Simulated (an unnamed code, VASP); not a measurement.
# Two plane-wave programs on K

```
CELL_PARAMETERS angstrom
4.25746 -2.33109 -0.23797
4.25746 2.33109 -0.23797
-2.99413 0.00000 15.25556
ATOMIC_POSITIONS crystal
K 0.20611 0.20611 0.12446
K 0.79389 0.79389 0.87554
K 0.38247 0.38247 0.62342
K 0.61753 0.61753 0.37658
```

Alike in both runs: functional PBE; k mesh 4 × 4 × 2; occupations gaussian, width 0.1 eV; no spin polarisation.

The unnamed code relaxed the structure, and its values are those at the end. VASP's run is a single point on that final structure, the one shown.

|  | VASP | unnamed code |
| --- | --- | --- |
| version | VASP 6.6.1 | unnamed code |
| potentials or method | VASP PAW PBE potentials, release 64 (K_sv), cutoff 520 eV | scalar-relativistic, plane waves, PAW |
| valence electrons in the cell | 36 | 36 |

|  | VASP | unnamed code | unnamed code less VASP |
| --- | --- | --- | --- |
| gap on the k mesh at the Fermi level (eV) | none | none | - |
| pressure (GPa) | 0.0 | 0.0 | +0.01 |
| rms of the force components (eV/Å) | 0.009 | 0.009 | 0.0000 |

A gap of «none» marks a metal or a gap that the smearing closes.

The k mesh is coarse, so the values compare programs but aren't converged.
